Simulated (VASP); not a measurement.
Here is a VASP 6.6.1 calculation.

File INCAR:

```
SYSTEM = ZrSe2
PREC = Accurate
ENCUT = 400
EDIFF = 1E-6
ISMEAR = 0
SIGMA = 0.04
LREAL = .False.
LASPH = .True.
NELM = 120
ALGO = Normal
ISIF = 2
LWAVE = .False.
LCHARG = .True.
LDIPOL = .True.
IDIPOL = 3
DIPOL = 0.5 0.5 0.618
GGA = CA
LELF = .True.
LVHAR = .True.
LVACPOTAV = .True.
NBANDS = 19
GGA_COMPAT = .False.
NELMDL = -8
```

KPOINTS

```
regular mesh
0
Gamma
  12 12 1
  0 0 0
```

Contents of POSCAR:

```
ZrSe2
1.0
    3.6575606619      0.0000000000      0.0000000000
   -1.8287803309      3.1675404491      0.0000000000
    0.0000000000      0.0000000000     24.0600000000
Se Zr
2 1
Direct
    0.3333333333      0.6666666667      0.5515246586
    0.6666666667      0.3333333333      0.6841553097
    0.0000000000      0.0000000000      0.6178835682
```

Potentials or basis: VASP PAW LDA potentials, release 64 (Se, Zr_sv).

Run with:

```bash
$ cat potpaw_LDA.64/Se/POTCAR potpaw_LDA.64/Zr_sv/POTCAR > POTCAR
$ mpirun -np 1 vasp_std > vasp.out
```

Question: Estimate the ionisation potential of the upper face.

Answer: 5.51 eV.

Question: Estimate the band gap on the k mesh.

Answer: 0.06 eV (least direct gap 0.96 eV).

Question: Predict the largest force.

Answer: 0.018 eV/Å.

Forces on the atoms (eV/Å):
```
Se   0.000  0.000 -0.002
Se   0.000  0.000  0.018
Zr   0.000  0.000 -0.016
```

Timing: the LDA single point behind this (3 atoms in its input) took 98 s of wall time on one MPI rank of Intel Xeon Platinum 8259CL (Skylake/Cascade Lake). The host was shared, so the time is rough.
